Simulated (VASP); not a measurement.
Write the native input for VASP 6.6.1 that does the following.

```yaml
Task: single point
Functional: PBE
Dispersion: D3(BJ)
Potentials_or_basis: VASP PAW PBE potentials, release 64 (Pb_d, S, Se)
Cutoff: 400 eV
k_mesh: 6 × 6 × 1
Occupations: gaussian, width 0.1 eV
Spin: no spin polarisation
Dipole_correction: yes
Further_INCAR_settings: ALGO = Normal; EDIFF = 1e-06; NBANDS = 20; NELMDL = -8
```

The structure of PbSeS lies in POSCAR:

```
PbSeS
1.0
    3.3412697600      0.0000000000      0.0000000000
   -1.6706348800      2.8936244931      0.0000000000
    0.0000000000      0.0000000000     32.0000000000
Pb S Se
1 1 1
Direct
    0.0000000000      0.0000000000      0.5000000000
    0.3333333333      0.6666666667      0.5490133885
    0.3333333333      0.6666666667      0.4509866115
```

The input as run:

INCAR

```
  PREC = Accurate
  ENCUT = 400
  EDIFF = 1E-6
  ISMEAR = 0
  SIGMA = 0.1
  LREAL = F
  LASPH = T
  NELM = 120
  ALGO = Normal
  ISIF = 2
  LWAVE = F
  LCHARG = F
  LDIPOL = T
  IDIPOL = 3
  DIPOL = 0.5 0.5 0.500
  GGA = PE
  IVDW = 12
  NBANDS = 20
  GGA_COMPAT = F
  NELMDL = -8
```

KPOINTS

```
regular mesh
0
Gamma
  6 6 1
```

Potentials or basis: VASP PAW PBE potentials, release 64 (Pb_d, S, Se).

Command:

```bash
$ cat potpaw_PBE.64/Pb_d/POTCAR potpaw_PBE.64/S/POTCAR potpaw_PBE.64/Se/POTCAR > POTCAR
$ mpirun -np 1 vasp_std > vasp.out
```

Results of the run:

* Largest force: 6.481 eV/Å
* Band gap on the k mesh: zero (bands 13 and 14 overlap by 0.26 eV)
* Dispersion energy per atom: -0.322 eV

Caveat: the k points lie up to 0.36 Å⁻¹ apart; spin-orbit coupling is left out, which moves the levels of the heavy elements.

It took 56 s on 1 thread of Intel Xeon 8481C (shared host), peak memory 0.34 GiB.
